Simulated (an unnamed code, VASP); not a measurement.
# CsI in VASP and in the unnamed code

```
Cs I
1.0
     4.59694    0.00000    0.00000
     0.00000    4.59694    0.00000
     0.00000    0.00000    4.59694
Cs I
1 1
Direct
  0.00000 0.00000 0.00000
  0.50000 0.50000 0.50000
```

Alike in both runs: task single point; functional RPBE; dispersion D3(BJ); k mesh 6 × 6 × 6; occupations fermi-dirac, width 0.05 eV; no spin polarisation.

|  | VASP | unnamed code |
| --- | --- | --- |
| version | VASP 6.6.1 | unnamed code |
| potentials or method | VASP PAW PBE potentials, release 64 (Cs_sv, I) | unnamed-code PAW |
| plane-wave cutoff (eV) | 500 | 420 |
| valence electrons in the cell | 16 | 26 |

The unnamed code gave:

```
gap on the k mesh at the Fermi level (eV) : 4.11
least direct gap on the mesh (eV)         : 4.20
pressure (GPa)                            : -6.0
```

Problem. Estimate VASP's values.

Solution. gap on the k mesh at the Fermi level (eV): 4.10; least direct gap on the mesh (eV): 4.18; pressure (GPa): -6.0.

VASP's potentials were made for PBE, not for RPBE. VASP's potentials hold 16 valence electrons a cell and the unnamed code's 26, so a difference there can come from the potentials and not from the codes.

Neither program's run includes spin-orbit coupling.

Run times:

|  | VASP | unnamed code |
| --- | --- | --- |
| wall time | not given | 1.1 s |
| run on | 1 core | 2 threads |
| processor | Intel Xeon 6975P-C (Granite Rapids) | Arm Neoverse V2 |
| launch command | `mpirun -np 1 vasp_std > vasp.out` | `dft run input.yaml --threads 2 --pin off --max-ram 5120MiB --backend cpu --events-out ev --progress --plain --runs-dir out` |

Each time is that of a single run on a shared host, so it is rough. A time includes anything else that the run computed. The unnamed code was a development build.
